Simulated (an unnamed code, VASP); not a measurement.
# Al2Cu: VASP beside the unnamed code

```
Al Cu
1.0
     0.00000    2.89131    2.89131
     2.89131    0.00000    2.89131
     2.89131    2.89131    0.00000
Al Cu
2 1
Direct
  0.25000 0.25000 0.25000
  0.75000 0.75000 0.75000
  0.00000 0.00000 0.00000
```

Alike in both runs: functional PBE; k mesh 12 × 12 × 12; occupations gaussian, width 0.1 eV; no spin polarisation.

The unnamed code relaxed the structure, and its values are those at the end. VASP's run is a single point on that final structure, the one shown.

```csv
,VASP,unnamed code
version,VASP 6.6.1,unnamed code
potentials or method,"VASP PAW PBE potentials, release 64 (Al, Cu), cutoff 520 eV","scalar-relativistic, plane waves, PAW"
valence electrons in the cell,17,25
```

The unnamed code gave:

* gap on the k mesh at the Fermi level (eV): none
* pressure (GPa): 0.0

Problem. What did VASP give for the same quantities?

Solution. gap on the k mesh at the Fermi level (eV): none; pressure (GPa): 0.1.

A gap of «none» marks a metal or a gap that the smearing closes. VASP's potentials hold 17 valence electrons a cell and the unnamed code's 25, so a difference there can come from the potentials and not from the codes.
